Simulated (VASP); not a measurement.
Zr3TiB4: single point with PBE

Crystal: Zr3TiB4.

```xyz
8
Lattice="-2.9757 2.9757 2.9757 2.9757 -2.9757 2.9757 2.9757 2.9757 -2.9757" Properties=species:S:1:pos:R:3 pbc="T T T"
Zr    2.9757    0.0000    0.0000
Zr    0.0000    2.9757    0.0000
Zr    0.0000    0.0000    2.9757
Ti    0.0000    0.0000    0.0000
B     1.4879    1.4879    1.4879
B     1.4879    1.4879   -1.4879
B     1.4879   -1.4879    1.4879
B    -1.4879    1.4879    1.4879
```

The cell was generated, and may not be a known phase.

```
Program                : VASP 6.6.1
Task                   : single point
Functional             : PBE
Potentials or basis    : VASP PAW PBE potentials, release 64 (Zr_sv, Ti_sv, B)
Cutoff                 : 500 eV
k mesh                 : 4 × 4 × 4
Occupations            : gaussian, width 0.2 eV
Spin                   : no spin polarisation
Dipole correction      : no
Further INCAR settings : ALGO = Normal; EDIFF = 1e-06; NBANDS = 40
```

- Pressure: 0.1 GPa
- Band gap on the k mesh: zero (bands 30 and 31 overlap by 0.93 eV)

Levels at points of the mesh, in eV from the Fermi level:
```csv
k point,band 27,band 28,band 29,band 30,band 31,band 32,band 33,band 34
"(0.00, 0.00, 0.00)",-1.68,-1.68,-1.17,-0.78,-0.78,1.42,1.42,1.42
"(0.50, 0.00, 0.00)",-2.00,-1.58,0.08,0.15,0.57,0.70,0.97,1.20
"(0.50, 0.50, 0.50)",-1.01,-0.80,-0.80,-0.49,-0.49,-0.49,-0.44,-0.44
```

It took 65 s on 1 thread of AMD EPYC (Zen 3), with other jobs on the host, peak memory 0.21 GiB.

Caveat: the k points lie up to 0.37 Å⁻¹ apart, too coarse for converged energies and pressures of a metal.
